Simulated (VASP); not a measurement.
# SiB6 (Pm-3m) in VASP: a series of runs, part 2 of 2

VASP 6.6.1.

**3. Relaxation of cell and atoms, PBE**

This run uses another cell than the first one, of 10.06 Å³/atom.

INCAR

```
PREC = Accurate ; ENCUT = 500
EDIFF = 1E-7 ; ISMEAR = 0
SIGMA = 0.1 ; LREAL = False
LASPH = True ; NELM = 120
ALGO = Normal ; ISIF = 3
LWAVE = False ; LCHARG = False
GGA = PE ; IBRION = 2
NSW = 90 ; EDIFFG = -0.04
GGA_COMPAT = False ; NELMIN = 4
```

KPOINTS

```
regular mesh
0
Gamma
  4 4 4
```

POSCAR

```
SiB6
1.0
    4.1300001100      0.0000000000      0.0000000000
    0.0000000000      4.1300001100      0.0000000000
    0.0000000000      0.0000000000      4.1300001100
Si B
1 6
Direct
    0.0000000000      0.0000000000      0.0000000000
    0.2099999900      0.5000000000      0.5000000000
    0.5000000000      0.2099999900      0.5000000000
    0.7900000100      0.5000000000      0.5000000000
    0.5000000000      0.7900000100      0.5000000000
    0.5000000000      0.5000000000      0.2099999900
    0.5000000000      0.5000000000      0.7900000100
```

Potentials or basis: VASP PAW PBE potentials, release 64 (Si, B).

Started as:

```
> cat potpaw_PBE.64/Si/POTCAR potpaw_PBE.64/B/POTCAR > POTCAR
> mpirun -np 1 vasp_std > vasp.out
```

OUTCAR:

```text
PREC = Accurate
   ENCUT = 500
   EDIFF = 1E-7
   ISMEAR = 0
   LREAL = False
   LASPH = True
   NELM = 120
   ISIF = 3
   GGA = PE
   IBRION = 2
   NSW = 90
   EDIFFG = -0.04
   NELMIN = 4

 ion  position               nearest neighbor table
   1  0.000  0.000  0.000-
   2  0.210  0.500  0.500-   3 1.69   5 1.69   6 1.69   7 1.69   4 1.73
   3  0.500  0.210  0.500-   2 1.69   4 1.69   6 1.69   7 1.69   5 1.73
   4  0.790  0.500  0.500-   3 1.69   5 1.69   6 1.69   7 1.69   2 1.73
   5  0.500  0.790  0.500-   2 1.69   4 1.69   6 1.69   7 1.69   3 1.73
   6  0.500  0.500  0.210-   2 1.69   3 1.69   4 1.69   5 1.69   7 1.73
   7  0.500  0.500  0.790-   2 1.69   3 1.69   4 1.69   5 1.69   6 1.73

  LATTYP: Found a simple cubic cell.
 ALAT       =     4.1300001100

  Lattice vectors:

 A1 = (   4.1300001100,   0.0000000000,   0.0000000000)
[... 182 lines left out ...]
  in kB       39.4120252     39.4120252     39.4120252     -0.0000000     -0.0000000      0.0000000
  external PRESSURE =      39.4120252 kB  Pullay stress =       0.0000000 kB
[... 192 lines left out ...]
--------------------------------------- Ionic step        6  -------------------------------------------

 number of electron      21.9999998 magnetization

 Free energy of the ion-electron system (eV)
  ---------------------------------------------------
  ext. energy  EPLUGINS =         0.00000000
  ---------------------------------------------------
  free energy    TOTEN  =       -42.38916628 eV

  energy without entropy =      -42.38119897  energy(sigma->0) =      -42.38518262

 E-fermi :   5.2568     XC(G=0): -10.5515

 val. band max:        5.2438461007   @ k =   0.5000   0.0000   0.0000
 cond. band min:       5.3039379391   @ k =   0.5000   0.5000   0.0000
 fundamental gap:      0.0600918385
 Fermi energy:         5.2568201179

 k-point     1 :       0.0000    0.0000    0.0000
  band No.  band energies     occupation
      1      -9.6089      2.00000
      2      -3.7113      2.00000
      3      -1.8181      2.00000
      4      -1.8181      2.00000
      5      -1.8181      2.00000
      6      -0.1083      2.00000
      7      -0.1083      2.00000
      8       1.6046      2.00000
      9       5.0273      1.99883
     10       5.0273      1.99883
     11       5.0273      1.99883
     12       6.4038      0.00000
     13       6.4038      0.00000
     14       6.4038      0.00000
[... 195 lines left out ...]
  FREE ENERGIE OF THE ION-ELECTRON SYSTEM (eV)
  ---------------------------------------------------
  free  energy   TOTEN  =       -42.3891662776 eV

  energy  without entropy=      -42.3811989691  energy(sigma->0) =      -42.38518262

 reached required accuracy - stopping structural energy minimisation
```

OSZICAR:

```text
N       E                     dE             d eps       ncg     rms          rms(c)
DAV:   1     0.534672758756E+02    0.53467E+02   -0.98339E+03   300   0.123E+03
DAV:   2    -0.480580186985E+02   -0.10153E+03   -0.99106E+02   406   0.221E+02
DAV:   3    -0.514186269998E+02   -0.33606E+01   -0.33532E+01   426   0.446E+01
[... 56 lines left out ...]
DAV:   3    -0.423892013045E+02    0.17749E-03   -0.30783E-04   300   0.113E-01    0.354E-02
DAV:   4    -0.423891660157E+02    0.35289E-04   -0.70865E-05   342   0.492E-02    0.874E-03
DAV:   5    -0.423891659192E+02    0.96511E-07   -0.39688E-06   300   0.138E-02    0.349E-03
DAV:   6    -0.423891663226E+02   -0.40345E-06   -0.78538E-07   306   0.579E-03    0.100E-03
DAV:   7    -0.423891662776E+02    0.45017E-07   -0.91582E-08   150   0.231E-03
   6 F= -.42389166E+02 E0= -.42385183E+02  d E =-.234008E-02
```

CONTCAR:

```text
SiB6
   1.00000000000000
     4.1314683853797973   -0.0000000000000000   -0.0000000000000000
    -0.0000000000000000    4.1314683853797973   -0.0000000000000000
     0.0000000000000000    0.0000000000000000    4.1314683853797973
  Si              B
     1     6
Direct
     0.0000000000000000    1.0000000000000000    0.0000000000000000
     0.2003307034528835    0.5000000000000000    0.5000000000000000
     0.5000000000000000    0.2003307034528835    0.5000000000000000
     0.7996692965471167    0.5000000000000000    0.5000000000000000
     0.5000000000000000    0.7996692965471167    0.5000000000000000
     0.5000000000000000    0.5000000000000000    0.2003307034528835
     0.5000000000000000    0.5000000000000000    0.7996692965471167

  0.00000000E+00  0.00000000E+00  0.00000000E+00
  0.00000000E+00  0.00000000E+00  0.00000000E+00
  0.00000000E+00  0.00000000E+00  0.00000000E+00
  0.00000000E+00  0.00000000E+00  0.00000000E+00
  0.00000000E+00  0.00000000E+00  0.00000000E+00
  0.00000000E+00  0.00000000E+00  0.00000000E+00
  0.00000000E+00  0.00000000E+00  0.00000000E+00
```

Run time: 49 s. Hardware: 1 thread of Intel Xeon 8481C, shared host; peak memory 0.16 GiB.

Results:

| Item | Value |
| --- | --- |
| Free energy | -42.3892 eV |
| Relaxed volume | 10.07 Å³/atom |
| Relaxed cell | a = 4.131 Å, b = 4.131 Å, c = 4.131 Å, α = 90.00°, β = 90.00°, γ = 90.00° |
| Space group after relaxing (to 0.1 Å) | Pm-3m (No. 221) |
| Energy gained by relaxing | 45.2 meV/atom |
| Ionic steps | 6 |
| Pressure after relaxing | 0.2 GPa |
| Largest force after relaxing | 0.009 eV/Å |
| Band gap on the k mesh | 0.06 eV (least direct gap 0.68 eV) |

Forces on the atoms (eV/Å):
```
Si   0.000  0.000  0.000
B   -0.009  0.000  0.000
B    0.000 -0.009  0.000
B    0.009  0.000  0.000
B    0.000  0.009  0.000
B    0.000  0.000 -0.009
B    0.000  0.000  0.009
```

The path:
```
step  energy change (eV)  largest force (eV/Å)  pressure (GPa)  volume (Å³)
   1              0.0000                2.6350            3.94        70.45
   2              1.2251                5.9197           -2.05        73.00
   3             -0.3133                0.1024           -1.37        71.24
   4             -0.3141                0.0174           -1.22        71.21
   5             -0.3140                0.0670           -1.15        71.19
   6             -0.3163                0.0093            0.21        70.52
```

Final structure:
```
CELL_PARAMETERS angstrom
4.13147 0.00000 0.00000
0.00000 4.13147 0.00000
0.00000 0.00000 4.13147
ATOMIC_POSITIONS crystal
Si 0.00000 0.00000 0.00000
B 0.20033 0.50000 0.50000
B 0.50000 0.20033 0.50000
B 0.79967 0.50000 0.50000
B 0.50000 0.79967 0.50000
B 0.50000 0.50000 0.20033
B 0.50000 0.50000 0.79967
```

A k mesh can miss the band edges.

**4. Single point, PBE**

This run uses another cell than the first one, of 10.08 Å³/atom.

INCAR

```
PREC     = Accurate       # precision mode
ENCUT    = 500            # plane-wave cutoff, eV
EDIFF    = 1E-6           # SCF threshold, eV
ISMEAR   = 0              # smearing method
SIGMA    = 0.01           # smearing width, eV
LREAL    = False          # projectors in reciprocal space
LASPH    = True           # aspherical terms in the spheres
NELM     = 120            # most SCF steps
ALGO     = Normal         # electronic algorithm
ISIF     = 2              # what is computed and relaxed
LWAVE    = False          # write WAVECAR
LCHARG   = False          # write CHGCAR
GGA      = PE             # functional
NBANDS   = 20             # bands
GGA_COMPAT= False
```

KPOINTS

```
Automatic mesh
0
Gamma
  10 10 10
```

POSCAR

```
SiB6
1.0
    4.1324122629      0.0000000000      0.0000000000
    0.0000000000      4.1324122629      0.0000000000
    0.0000000000      0.0000000000      4.1324122629
Si B
1 6
Direct
    0.0000000000      0.0000000000      0.0000000000
    0.2002365244      0.5000000000      0.5000000000
    0.5000000000      0.2002365244      0.5000000000
    0.7997634756      0.5000000000      0.5000000000
    0.5000000000      0.7997634756      0.5000000000
    0.5000000000      0.5000000000      0.2002365244
    0.5000000000      0.5000000000      0.7997634756
```

Started as:

```
> cat potpaw_PBE.64/Si/POTCAR potpaw_PBE.64/B/POTCAR > POTCAR
> mpirun -np 1 vasp_std > vasp.out
```

Wall time 55 s (1 thread of Intel Xeon 8481C, shared host); peak memory 0.2 GiB.

It converged, with:

```
Free energy            : -42.4651 eV
Pressure               : 0.1 GPa
Largest force          : 0.026 eV/Å
Band gap on the k mesh : 0.06 eV (least direct gap 0.67 eV)
```

Forces in eV/Å, atoms in the order of the input:
```
Si   0.000  0.000  0.000
B   -0.026  0.000  0.000
B    0.000 -0.026  0.000
B    0.026  0.000  0.000
B    0.000  0.026  0.000
B    0.000  0.000 -0.026
B    0.000  0.000  0.026
```

Levels at points of the mesh, in eV from the valence-band top:
| k point | band 8 | band 9 | band 10 | band 11 | band 12 | band 13 | band 14 | band 15 |
| --- | --- | --- | --- | --- | --- | --- | --- | --- |
| (0.00, 0.00, 0.00) | -3.64 | -0.22 | -0.22 | -0.22 | 1.16 | 1.16 | 1.16 | 2.79 |
| (0.50, 0.00, 0.00) | -3.34 | -3.34 | -1.90 | 0.00 | 0.67 | 1.60 | 2.43 | 2.43 |
| (0.50, 0.50, 0.00) | -2.57 | -2.12 | -1.69 | -1.69 | 0.06 | 0.06 | 0.28 | 5.84 |
| (0.50, 0.50, 0.50) | -5.68 | -1.28 | -1.28 | -1.28 | 3.08 | 3.08 | 3.08 | 5.82 |

A k mesh can miss the band edges.

**5. The runs side by side**

```tsv
task	cell	k mesh	smearing	gap on the mesh (eV)	pressure (GPa)	largest force (eV/Å)
single point	a = 5.478 Å, 7 atoms, atomic positions A	4 × 4 × 4	gaussian 0.2 eV	none	0.1	-
relaxation of cell and atoms	relaxed from a = 4.130 Å, 7 atoms, atomic positions B	4 × 4 × 4	gaussian 0.1 eV	0.06	0.2	0.01
single point	a = 4.132 Å, 7 atoms, atomic positions C	10 × 10 × 10	gaussian 0.01 eV	0.06	0.1	0.03
```

Alike in all rows: level PBE; potentials or basis VASP PAW PBE potentials, release 64 (Si, B); no spin polarisation; cutoff (eV) 500.

Total energies depend on the potentials used, so only differences within one code and one set of settings carry meaning.

The gap in the log of VASP goes by the Fermi energy; the results here count the filled bands.